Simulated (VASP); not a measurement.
# ZnBrF in VASP: single point with HSE06

Aim: the single point of ZnBrF with HSE06.

Program: VASP 6.6.1. These are calculated values, not measurements. Logs are shortened: lines on timing, memory, paths and dates and some standing lists are left out, and cuts for length are marked.

## 1. The cell of the first run

The cell holds a slab with vacuum, 3 atoms: a = 3.369 Å, b = 3.369 Å, c = 28.951 Å, α = 90.00°, β = 90.00°, γ = 120.00°.

## 2. Single point, HSE06

File POSCAR:

```
ZnBrF
1.0
    3.3688877561      0.0000000000      0.0000000000
   -1.6844438780      2.9175423793      0.0000000000
    0.0000000000      0.0000000000     28.9511683168
Zn F Br
1 1 1
Direct
    0.3333333333      0.6666666667      0.3186100023
    0.6666666667      0.3333333333      0.3544543314
    0.6666666667      0.3333333333      0.2595405169
```

File INCAR.step1:

```
PREC     = Accurate       # precision mode
ENCUT    = 520            # plane-wave cutoff, eV
EDIFF    = 1E-5           # SCF threshold, eV
ISMEAR   = 0              # smearing method
SIGMA    = 0.01           # smearing width, eV
LREAL    = F              # projectors in reciprocal space
LASPH    = T              # aspherical terms in the spheres
NELM     = 60             # most SCF steps
ALGO     = Normal         # electronic algorithm
ISIF     = 2              # what is computed and relaxed
LWAVE    = T              # write WAVECAR
LCHARG   = F              # write CHGCAR
LDIPOL   = T            
IDIPOL   = 3            
DIPOL    = 0.5 0.5 0.311
NBANDS   = 20             # bands
GGA      = PE             # functional
```

File INCAR.step2:

```
PREC     = Accurate       # precision mode
ENCUT    = 520            # plane-wave cutoff, eV
EDIFF    = 1E-7           # SCF threshold, eV
ISMEAR   = 0              # smearing method
SIGMA    = 0.01           # smearing width, eV
LREAL    = F              # projectors in reciprocal space
LASPH    = T              # aspherical terms in the spheres
NELM     = 60             # most SCF steps
ALGO     = Normal         # electronic algorithm
ISIF     = 2              # what is computed and relaxed
LWAVE    = F              # write WAVECAR
LCHARG   = F              # write CHGCAR
LDIPOL   = T            
IDIPOL   = 3            
DIPOL    = 0.5 0.5 0.311
GGA      = PE             # functional
LHFCALC  = T              # exact exchange
HFSCREEN = 0.2079         # screening, 1/A
PRECFOCK = Normal       
NBANDS   = 20             # bands
ISTART   = 1
```

File KPOINTS:

```
regular mesh
0
Gamma
  6 6 1
```

Potentials or basis: VASP PAW PBE potentials, release 64 (Zn, F, Br).

Command:

```
cat potpaw_PBE.64/Zn/POTCAR potpaw_PBE.64/F/POTCAR potpaw_PBE.64/Br/POTCAR > POTCAR
cp INCAR.step1 INCAR
mpirun -np 1 vasp_std > vasp.out
cp INCAR.step2 INCAR
mpirun -np 1 vasp_std > vasp.out
```

OUTCAR:

```text
PREC = Accurate
   ENCUT = 520
   EDIFF = 1E-7
   ISMEAR = 0
   LREAL = F
   LASPH = T
   NELM = 60
   ISIF = 2
   GGA = PE
   LHFCALC = T
   HFSCREEN = 0.2079
   PRECFOCK = Normal
   ISTART = 1

 ion  position               nearest neighbor table
   1  0.333  0.667  0.319-   2 2.20   2 2.20   2 2.20   3 2.59   3 2.59   3 2.59
   2  0.667  0.333  0.354-   1 2.20   1 2.20   1 2.20
   3  0.667  0.333  0.260-   1 2.59   1 2.59   1 2.59

  LATTYP: Found a hexagonal cell.
 ALAT       =     3.3688877561
 C/A-ratio  =     8.5936874164

  Lattice vectors:

 A1 = (   3.3688877561,   0.0000000000,   0.0000000000)
 A2 = (  -1.6844438780,   2.9175423793,   0.0000000000)
 A3 = (   0.0000000000,   0.0000000000,  28.9511683168)

Analysis of symmetry for initial positions (statically):
=====================================================================
 Subroutine PRICEL returns:
 Original cell was already a primitive cell.

 Routine SETGRP: Setting up the symmetry group for a
 hexagonal supercell.

 Subroutine GETGRP returns: Found  6 space group operations
 (whereof  6 operations were pure point group operations)
 out of a pool of 24 trial point group operations.

The static configuration has the point symmetry C_3v.

Analysis of symmetry for dynamics (positions and initial velocities):
=====================================================================
 Subroutine PRICEL returns:
 Original cell was already a primitive cell.

 Routine SETGRP: Setting up the symmetry group for a
 hexagonal supercell.

 Subroutine GETGRP returns: Found  6 space group operations
 (whereof  6 operations were pure point group operations)
 out of a pool of 24 trial point group operations.

The dynamic configuration has the point symmetry C_3v.

 Subroutine INISYM returns: Found  6 space group operations
 (whereof  6 operations are pure point group operations),
 and found     1 'primitive' translations

----------------------------------------------------------------------------------------

                                     Primitive cell

  volume of cell :     284.5574

  direct lattice vectors                    reciprocal lattice vectors
     3.368887756  0.000000000  0.000000000     0.296833873  0.171377116  0.000000000
    -1.684443878  2.917542379  0.000000000     0.000000000  0.342754233  0.000000000
     0.000000000  0.000000000 28.951168317     0.000000000  0.000000000  0.034540920

  length of vectors
     3.368887756  3.368887756 28.951168317     0.342754233  0.342754233  0.034540920

  position of ions in fractional coordinates (direct lattice)
     0.333333333  0.666666667  0.318610002
     0.666666667  0.333333333  0.354454331
     0.666666667  0.333333333  0.259540517

  ion indices of the primitive-cell ions
   primitive index   ion index
                 1           1
                 2           2
                 3           3

----------------------------------------------------------------------------------------

 KPOINTS: regular mesh

Automatic generation of k-mesh.
 Grid dimensions read from file:
 generate k-points for:    6    6    1

 Generating k-lattice:

  Cartesian coordinates                     Fractional coordinates (reciprocal lattice)
     0.049472312  0.028562853  0.000000000     0.166666667  0.000000000  0.000000000
     0.000000000  0.057125705  0.000000000     0.000000000  0.166666667  0.000000000
     0.000000000  0.000000000  0.034540920     0.000000000  0.000000000  1.000000000

  Length of vectors
     0.057125705  0.057125705  0.034540920

  Shift w.r.t. Gamma in fractional coordinates (k-lattice)
     0.000000000  0.000000000  0.000000000

 Subroutine IBZKPT returns following result:
 ===========================================

 Found      7 irreducible k-points:

 Following reciprocal coordinates:
            Coordinates               Weight
  0.000000  0.000000  0.000000      1.000000
  0.166667  0.000000  0.000000      6.000000
  0.333333  0.000000  0.000000      6.000000
  0.500000  0.000000  0.000000      3.000000
  0.166667  0.166667  0.000000      6.000000
  0.333333  0.166667  0.000000     12.000000
  0.333333  0.333333  0.000000      2.000000
   k-points           NKPTS =      7   k-points in BZ     NKDIM =     36   number of bands    NBANDS=     20
   number of dos      NEDOS =    301   number of ions     NIONS =      3
   total plane-waves  NPLWV = 169344
   dimension x,y,z NGX =    28 NGY =   28 NGZ =  216
   dimension x,y,z NGXF=    56 NGYF=   56 NGZF=  432
   ions per type =               1   1   1
   NGX,Y,Z   is equivalent  to a cutoff of  13.82, 13.82, 12.40 a.u.
   NGXF,Y,Z  is equivalent  to a cutoff of  27.63, 27.63, 24.81 a.u.
 SYSTEM =  unknown system
   PREC   = accura    normal or accurate (medium, high low for compatibility)
   ISTART =      1    job   : 0-new  1-cont  2-samecut
   ICHARG =      0    charge: 1-file 2-atom 10-const
   ISPIN  =      1    spin polarized calculation?
   LNONCOLLINEAR =      F non collinear calculations
   LSORBIT =      F    spin-orbit coupling
   LASPH  =      T    aspherical Exc in radial PAW
   ENCUT  =  520.0 eV  38.22 Ry    6.18 a.u.   6.26  6.26 53.83*2*pi/ulx,y,z
   NELM   =     60;   NELMIN=  2; NELMDL=  0     # of ELM steps
   EDIFF  = 0.1E-06   stopping-criterion for ELM
   LREAL  =      F    real-space projection
   EDIFFG = 0.1E-05   stopping-criterion for IOM
   NSW    =      0    number of steps for IOM
   IBRION =     -1    ionic relax: 0-MD 1-quasi-New 2-CG
   NFREE  =      0    steps in history (QN), initial steepest desc. (CG)
   ISIF   =      2    stress and relaxation
   ISYM   =      3    0-nonsym 1-usesym 2-fastsym
   POTIM  = 0.5000    time-step for ionic-motion
   TEBEG  =    0.0;   TEEND  =   0.0 temperature during run
   PSTRESS=    0.0 pullay stress
   NELECT =      26.0000    total number of electrons
   NUPDOWN=      -1.0000    fix difference up-down
   EMIN   =  10.00;   EMAX   =-10.00  energy-range for DOS
   EFERMI =   0.00;   METHOD = LEGACY
   ISMEAR =     0;   SIGMA  =   0.01  broadening in eV -4-tet -1-fermi 0-gaus
   EFERMI_NEDOS =   21; number of points for ismear=-14 and -15
   IALGO  =     38    algorithm
   IMIX   =      1    mixing-type and parameters
     AMIX     =   0.40;   BMIX     =  1.00
     AMIX_MAG =   1.60;   BMIX_MAG =  1.00
  volume/ion in A,a.u.               =      94.85       640.10
  Fermi-wavevector in a.u.,A,eV,Ry     =   0.737354  1.393397  7.397363  0.543691
  Thomas-Fermi vector in A             =   1.831015
   LORBIT       =      0    0 simple, 1 ext, 2 COOP (PROOUT), +10 PAW based schemes
   GGA     = PE    functional components
   LHFCALC =     T    Hartree Fock is set to
   PRECFOCK=normal    Normal, Fast or Accurate (Low or Medium for compatibility)
   ENCUT4O =  -1.0   cutoff for four orbital integrals eV
   NKREDX  =     1    reduce k-point grid by
   NKREDY  =     1    reduce k-point grid by
   NKREDZ  =     1    reduce k-point grid by
   AEXX    =    0.2500 exact exchange contribution
   HFSCREEN=    0.2079 screening length (either q_TF or 0.3 A-1)
   HFSCREENC=   0.2079 screening length for correlation (either q_TF or 0.3 A-1)
   ENCUTFOCK=  -1.0 apply spherical cutoff to Coloumb kernel
   IVDW    =     0    specifies the selected vdW correction
   LEPSILON=     F    determine dielectric tensor
   LRPA    =     F    only Hartree local field effects (RPA)
 non-spin polarized calculation
 Gauss-broadening in eV      SIGMA  =   0.01
  energy-cutoff  :      520.00
  volume of cell :      284.56
 maximum number of plane-waves:      7691
 NGX is ok and might be reduce to    28
  NGX = 20; NGY = 20; NGZ =168

 number of electron      25.9999986 magnetization

 dipolmoment           0.000000      0.000000      0.027094 electrons x Angstroem

 Free energy of the ion-electron system (eV)
  ---------------------------------------------------
  ext. energy  EPLUGINS =         0.00000000
  ---------------------------------------------------
  free energy    TOTEN  =       -10.80311001 eV

  energy without entropy =      -10.80311001  energy(sigma->0) =      -10.80311001

 E-fermi :  -5.4092     XC(G=0):  -1.8281

 val. band max:       -5.4749120267   @ k =   0.0000   0.0000   0.0000
 cond. band min:      -3.0757036838   @ k =   0.0000   0.0000   0.0000
 fundamental gap:      2.3992083430
 Fermi energy:        -5.4092223811

 k-point     1 :       0.0000    0.0000    0.0000
  band No.  band energies     occupation
      1     -30.8430      2.00000
      2     -21.9610      2.00000
      3     -13.9776      2.00000
      4     -13.9776      2.00000
      5     -13.9173      2.00000
      6     -13.6445      2.00000
[... 12 lines left out ...]
     19       2.3545      0.00000
     20       2.4611      0.00000

 k-point     2 :       0.1667    0.0000    0.0000
  band No.  band energies     occupation
      1     -30.8108      2.00000
      2     -21.7167      2.00000
      3     -13.9870      2.00000
      4     -13.9164      2.00000
      5     -13.8330      2.00000
      6     -13.6577      2.00000
[... 12 lines left out ...]
     19       2.7766      0.00000
     20       3.0580      0.00000

 k-point     3 :       0.3333    0.0000    0.0000
  band No.  band energies     occupation
      1     -30.7461      2.00000
      2     -21.1555      2.00000
      3     -13.9779      2.00000
      4     -13.8551      2.00000
      5     -13.7189      2.00000
      6     -13.6062      2.00000
[... 12 lines left out ...]
     19       3.6239      0.00000
     20       3.8944      0.00000

 k-point     4 :       0.5000    0.0000    0.0000
  band No.  band energies     occupation
      1     -30.7136      2.00000
      2     -20.8247      2.00000
      3     -13.9268      2.00000
      4     -13.8632      2.00000
      5     -13.6927      2.00000
      6     -13.5357      2.00000
[... 12 lines left out ...]
     19       5.2275      0.00000
     20       5.5415      0.00000

 k-point     5 :       0.1667    0.1667    0.0000
  band No.  band energies     occupation
      1     -30.7624      2.00000
      2     -21.3084      2.00000
      3     -13.9532      2.00000
      4     -13.8846      2.00000
      5     -13.7646      2.00000
      6     -13.6378      2.00000
[... 12 lines left out ...]
     19       3.2332      0.00000
     20       3.5053      0.00000

 k-point     6 :       0.3333    0.1667    0.0000
  band No.  band energies     occupation
      1     -30.7138      2.00000
      2     -20.8335      2.00000
      3     -13.9571      2.00000
      4     -13.8529      2.00000
      5     -13.6369      2.00000
      6     -13.5746      2.00000
[... 12 lines left out ...]
     19       4.8161      0.00000
     20       5.1674      0.00000

 k-point     7 :       0.3333    0.3333    0.0000
  band No.  band energies     occupation
      1     -30.6976      2.00000
      2     -20.6639      2.00000
      3     -14.0372      2.00000
      4     -13.6896      2.00000
      5     -13.6136      2.00000
      6     -13.5515      2.00000
[... 12 lines left out ...]
     19       6.1677      0.00000
     20       6.5275      0.00000

------------------------ aborting loop because EDIFF is reached ----------------------------------------

 vacuum level on the upper side and lower side of the slab       (xc-potential included)         0.243        -0.244

  FORCE on cell =-STRESS in cart. coord.  units (eV):
  Direction    XX          YY          ZZ          XY          YZ          ZX
  --------------------------------------------------------------------------------------
  -------------------------------------------------------------------------------------
  Total        0.3300333      0.3300333      0.0462659      0.0000000      0.0000000      0.0000000
  in kB        1.8582261      1.8582261      0.2604964      0.0000000      0.0000000      0.0000000
  external PRESSURE =       1.3256495 kB  Pullay stress =       0.0000000 kB

 VOLUME and BASIS-vectors are now :
 -----------------------------------------------------------------------------
  energy-cutoff  :      520.00
  volume of cell :      284.56
      direct lattice vectors                 reciprocal lattice vectors
     3.368887756  0.000000000  0.000000000     0.296833873  0.171377116  0.000000000
    -1.684443878  2.917542379  0.000000000     0.000000000  0.342754233  0.000000000
     0.000000000  0.000000000 28.951168317     0.000000000  0.000000000  0.034540920

 POSITION                                       TOTAL-FORCE (eV/Angst)
 -----------------------------------------------------------------------------------
     -0.00000      1.94503      9.22413        -0.000000      0.000000      0.029187
      1.68444      0.97251     10.26187         0.000000      0.000000      0.013250
      1.68444      0.97251      7.51400         0.000000      0.000000     -0.042436
 -----------------------------------------------------------------------------------
    total drift:                               -0.000001      0.000001      0.001211

  FREE ENERGIE OF THE ION-ELECTRON SYSTEM (eV)
  ---------------------------------------------------
  free  energy   TOTEN  =       -10.8031100117 eV

  energy  without entropy=      -10.8031100117  energy(sigma->0) =      -10.80311001

 vacuum level on the upper side and lower side of the slab         1.690         1.194
```

Wall time 35 min (1 thread of Intel Xeon (Emerald Rapids), shared host); peak memory 0.59 GiB.

Results:

```yaml
Free_energy: -10.8031 eV
Largest_force: 0.042 eV/Å
Band_gap_on_the_k_mesh: 2.40 eV
```

Forces on the atoms (eV/Å):
```
Zn   0.000  0.000  0.029
F    0.000  0.000  0.013
Br   0.000  0.000 -0.042
```

Caveat: the PAW data sets were made with another functional, which shifts forces and pressure a little.
